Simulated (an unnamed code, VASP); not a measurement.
# SiO2: VASP beside the unnamed code

Contents of INCAR:

```
PREC = Accurate
ENCUT = 520
EDIFF = 1E-6
ISMEAR = 0
SIGMA = 0.05
LREAL = F
LASPH = T
NELM = 80
ALGO = Normal
ISIF = 2
LWAVE = F
LCHARG = F
GGA = PE
NBANDS = 34
```

KPOINTS

```
regular mesh
0
Gamma
  6 6 4
```

POSCAR

```
SiO2
1.0
    4.9007002161      0.0000000000      0.0000000000
   -2.4503501080      4.2441308835      0.0000000000
    0.0000000000      0.0000000000      6.0314607987
Si O
3 6
Direct
    0.5000000000      0.0000000000      0.0000000000
    0.5000000000      0.5000000000      0.3333333333
    0.0000000000      0.5000000000      0.6666666667
    0.4159266453      0.2079633227      0.1666666667
    0.2079633227      0.4159266453      0.5000000000
    0.7920366773      0.2079633227      0.8333333333
    0.5840733547      0.7920366773      0.1666666667
    0.7920366773      0.5840733547      0.5000000000
    0.2079633227      0.7920366773      0.8333333333
```

Input for the unnamed code:

```yaml
crystal:
  lattice:
    - [4.9007002161, 0.0, 0.0]
    - [-2.450350108, 4.2441308835, 0.0]
    - [0.0, 0.0, 6.0314607987]
  atoms:
    - { symbol: Si, position: [0.5, 0.0, 0.0] }
    - { symbol: Si, position: [0.5, 0.5, 0.3333333333] }
    - { symbol: Si, position: [0.0, 0.5, 0.6666666667] }
    - { symbol: O, position: [0.4159266453, 0.2079633227, 0.1666666667] }
    - { symbol: O, position: [0.2079633227, 0.4159266453, 0.5] }
    - { symbol: O, position: [0.7920366773, 0.2079633227, 0.8333333333] }
    - { symbol: O, position: [0.5840733547, 0.7920366773, 0.1666666667] }
    - { symbol: O, position: [0.7920366773, 0.5840733547, 0.5] }
    - { symbol: O, position: [0.2079633227, 0.7920366773, 0.8333333333] }
basis:
  ecutwfc: 420
kpoints:
  mp_grid: { grid: [6, 6, 4] }
hamiltonian:
  xc: pbe
scf:
  occupations: { method: gaussian, width: 0.05 }
output:
  forces: true
  stress: true
  eigenvalues: true
```

Change from the starting cell: strain -0.040 along x and y, +0.080 along z, atoms carried along.

Alike in both runs: task single point; functional PBE; k mesh 6 × 6 × 4; occupations gaussian, width 0.05 eV; no spin polarisation.

|  | VASP | unnamed code |
| --- | --- | --- |
| version | VASP 6.6.1 | unnamed code |
| potentials or method | VASP PAW PBE potentials, release 64 (Si, O) | scalar-relativistic, plane waves, PAW |
| plane-wave cutoff (eV) | 520 | 420 |
| valence electrons in the cell | 48 | 48 |

|  | VASP | unnamed code | unnamed code less VASP |
| --- | --- | --- | --- |
| gap on the k mesh at the Fermi level (eV) | 5.23 | 5.23 | 0.000 |
| least direct gap on the mesh (eV) | 5.25 | 5.25 | -0.001 |
| pressure (GPa) | -0.3 | -0.4 | -0.08 |
| traceless stress, the component that is largest in VASP (GPa) | -6.56 | -6.61 | -0.048 |
| rms of the force components (eV/Å) | 0.062 | 0.066 | +0.0045 |

Atom by atom the forces differ by 0.004 eV/Å (rms over components).

Time and hardware:

- unnamed code: 2.5 s of wall time on 2 threads of an Intel Xeon at 2.6 GHz (Ice Lake), started by `dft run input.yaml --threads 2 --pin off --max-ram 5120MiB --backend cpu --events-out ev --progress --plain --runs-dir out`.

Each run was timed once on a host shared with other jobs, which can slow it. A time includes anything else that the run computed. The unnamed code was a development build.
